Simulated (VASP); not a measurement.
A run of VASP 6.6.1 is set up as follows.

File INCAR:

```
SYSTEM = Ti3AlB3
  ALGO = Normal
  EDIFF = 1E-6
  ENCUT = 500
  GGA = PE
  GGA_COMPAT = .False.
  ISIF = 2
  ISMEAR = 0
  LASPH = .True.
  LCHARG = .False.
  LREAL = .False.
  LWAVE = .False.
  NBANDS = 33
  NELM = 120
  PREC = Accurate
  SIGMA = 0.1
```

Contents of KPOINTS:

```
k-points
0
Gamma
  6 6 2
  0 0 0
```

The input POSCAR:

```
Ti3AlB3
1.0
    3.1790452184      0.0000000000      0.0000000000
    0.0000000000      3.1790452184      0.0000000000
    0.0000000000      0.0000000000      8.7055759693
Ti Al B
3 1 3
Direct
    0.5000000000      0.5000000000      0.2584981450
    0.5000000000      0.5000000000      0.7415018550
    0.0000000000      0.0000000000      0.0000000000
    0.0000000000      0.0000000000      0.5000000000
    0.0000000000      0.0000000000      0.2615302492
    0.0000000000      0.0000000000      0.7384697508
    0.5000000000      0.5000000000      0.0000000000
```

Potentials or basis: VASP PAW PBE potentials, release 64 (Ti_sv, Al, B).

Command:

```sh
$ cat potpaw_PBE.64/Ti_sv/POTCAR potpaw_PBE.64/Al/POTCAR potpaw_PBE.64/B/POTCAR > POTCAR
$ mpirun -np 1 vasp_std > vasp.out
```

**Question.** Estimate the band gap on the k mesh.

**Answer.** Zero (bands 24 and 25 overlap by 2.39 eV).

**Question.** Estimate the pressure.

**Answer.** -0.2 GPa.

**Question.** What does it give for the largest force?

**Answer.** 0.038 eV/Å.

Stress tensor (GPa, compression positive):
```
 0.27  0.00  0.00
 0.00  0.27  0.00
 0.00  0.00 -1.01
```

Caveat: the k points lie up to 0.36 Å⁻¹ apart, too coarse for converged energies and pressures of a metal.

Run time: the PBE single point behind this (7 atoms in its input) took 56 s of wall time on one MPI rank of Intel Xeon (Emerald Rapids). The host was shared, so the time is rough.
